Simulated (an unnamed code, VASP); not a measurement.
**One calculation of K8Ta8O23, two programs**

```xyz
39
Lattice="8.0488 0.0000 0.0000 0.0000 8.0488 0.0000 0.0000 0.0000 8.0488" Properties=species:S:1:pos:R:3 pbc="T T T"
K     1.9126    2.1239    1.9012
K     1.9811    2.0497    6.2075
K     2.0475    6.0496    2.0807
K     2.0485    6.0355    6.0776
K     6.0369    2.0368    2.0562
K     6.0241    2.0129    6.0795
K     6.0538    6.0628    2.1007
K     6.0303    6.0644    6.0670
Ta   -0.0747    0.0919    0.1276
Ta   -0.1066   -0.0434    4.1428
Ta    0.0688    4.1583    0.1073
Ta    0.1059    3.9535    4.1428
Ta    3.9371    0.1054    0.1281
Ta    3.9383    0.1072    4.1267
Ta    4.1150    4.1300    0.1297
Ta    4.1062    4.1645    4.1486
O    -0.0296    1.9539   -0.1598
O     0.2311    0.0011    1.9882
O     2.0832   -0.2134    0.0341
O    -0.0049    2.0423    3.8348
O     0.2952   -0.0105    5.9788
O     2.6732    1.3702    4.0115
O     0.0036    6.0043   -0.2097
O    -0.1691    4.0705    1.9385
O     1.9676    3.9152   -0.0620
O     0.0308    6.0863    3.8550
O    -0.1840    4.0243    5.9743
O     1.9748    4.0513    3.8950
O     4.0211    1.9370   -0.0612
O     4.2054   -0.1111    2.0370
O     6.1052   -0.1961    0.0144
O     4.1385   -0.0382    6.0436
O     6.0951    0.0860    4.1158
O     4.0384    5.9594   -0.1335
O     3.9506    3.8680    1.9967
O     5.9919    3.8686   -0.0597
O     3.9601    6.0203    4.1058
O     3.9727    3.8012    5.9927
O     5.9603    3.9670    3.8737
```

Alike in both runs: task single point; functional r2SCANh; k mesh 1 × 1 × 1; occupations fermi-dirac, width 0.01 eV; no spin polarisation.

|  | VASP | unnamed code |
| --- | --- | --- |
| version | VASP 6.6.1 | unnamed code |
| potentials or method | VASP PAW PBE potentials, release 64 (K_sv, Ta_pv, O) | plane-wave PAW DFT |
| plane-wave cutoff (eV) | 580 | 500 |
| valence electrons in the cell | 298 | 314 |

```tsv
	VASP	unnamed code	unnamed code less VASP
gap on the k mesh at the Fermi level (eV)	1.47	1.40	-0.073
rms of the force components (eV/Å)	0.131	0.185	+0.0546
```

VASP's potentials were made for PBE, not for r2SCANh. With one functional, cell and mesh, what is left measures potentials, basis and numerics. VASP's potentials hold 298 valence electrons a cell and the unnamed code's 314, so a difference there can come from the potentials and not from the codes. The unnamed code's warnings: gap may close across zone.

The k mesh is coarse, so the values compare programs but aren't converged. Neither program's run includes spin-orbit coupling.

Time and hardware:

- unnamed code: 9.2 s of wall time on 1 NVIDIA H100 GPU, with 2 threads of an AMD EPYC 7R13 (Zen 3).

Each run was timed once on a host shared with other jobs, which can slow it. A run may also have computed things that aren't shown. The unnamed code was a development build.
